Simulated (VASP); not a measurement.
Crystal: TeRu.

```
Ru Te
1.0
     4.39947    0.00000    0.00000
    -2.19973    3.81005    0.00000
     0.00000    0.00000    7.20531
Ru Te
2 2
Direct
  0.66667 0.33333 0.00000
  0.33333 0.66667 0.50000
  0.66667 0.33333 0.62520
  0.33333 0.66667 0.12520
```

Base run:

```yaml
Program: VASP 6.6.1
Functional: PBE
Potentials_or_basis: VASP PAW PBE potentials, release 64 (Ru_pv, Te)
Cutoff: 500 eV
k_mesh: 5 × 5 × 3
Occupations: gaussian, width 0.05 eV
Spin: collinear spin, ferromagnetic start
Starting_moments: "[0.56, 0.56, -0.02, -0.02] μB"
Hubbard_terms: Ru d U = 1.0 eV
```

Its results: pressure -10.2 GPa; net moment 0.28 μB per cell; site moments Ru +0.13; Te -0.01 μB; largest force 0.027 eV/Å.

Problem. The run is repeated on the same cell with these changes: moments at the start from [0.56, 0.56, -0.02, -0.02] to [4.0, 4.0, 0.0, 0.0]. What comes out?

Solution. Pressure -9.8 GPa; net moment 1.12 μB per cell; site moments Ru +0.51; Te -0.02 μB; largest force 0.095 eV/Å.

Caveats: the cell stands under tension; the U is typed as a test and isn't derived for this compound; a moment this small can come from the mesh or the smearing (at least some runs).

Run times: two timed runs behind this (PBE+U single point; inputs of 4 atoms) needed 2.4 min of wall time each, on one MPI rank of Intel Xeon (Emerald Rapids). Launch command: `mpirun -np 1 vasp_std > vasp.out`. The hosts were shared with other jobs, which can slow a run.
